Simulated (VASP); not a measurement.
Write the native input for VASP 6.6.1 that does the following.

```
Task                   : single point
Functional             : PBE
Potentials or basis    : VASP PAW PBE potentials, release 64 (Ti_sv, O)
Cutoff                 : 600 eV
k mesh                 : 6 × 6 × 10
Occupations            : gaussian, width 0.02 eV
Spin                   : no spin polarisation
Dipole correction      : no
Further INCAR settings : ALGO = Normal; EDIFF = 1e-06; NBANDS = 33
```

The structure of TiO2 lies in POSCAR:

```
TiO2
1.0
    4.6432757738      0.0000000000      0.0000000000
    0.0000000000      4.6432757738      0.0000000000
    0.0000000000      0.0000000000      2.9638806576
Ti O
2 4
Direct
    0.0000000000      0.0000000000      0.0000000000
    0.5000000000      0.5000000000      0.5000000000
    0.3051287746      0.3051287746      0.0000000000
    0.1948712254      0.8051287746      0.5000000000
    0.6948712254      0.6948712254      0.0000000000
    0.8051287746      0.1948712254      0.5000000000
```

The input as run:

INCAR

```
PREC = Accurate
ENCUT = 600
EDIFF = 1E-6
ISMEAR = 0
SIGMA = 0.02
LREAL = False
LASPH = True
NELM = 120
ALGO = Normal
ISIF = 2
LWAVE = False
LCHARG = False
GGA = PE
NBANDS = 33
GGA_COMPAT = False
```

KPOINTS

```
regular mesh
0
Gamma
  6 6 10
```

Potentials or basis: VASP PAW PBE potentials, release 64 (Ti_sv, O).

The run is started by

```bash
$ cat potpaw_PBE.64/Ti_sv/POTCAR potpaw_PBE.64/O/POTCAR > POTCAR
$ mpirun -np 1 vasp_std > vasp.out
```

It gave:

The pressure is 0.4 GPa and the largest force is 0.027 eV/Å. The band gap on the k mesh is 1.84 eV.

Run time: 2.1 min on 1 thread of Intel Xeon 8481C (shared host), peak memory 0.27 GiB.
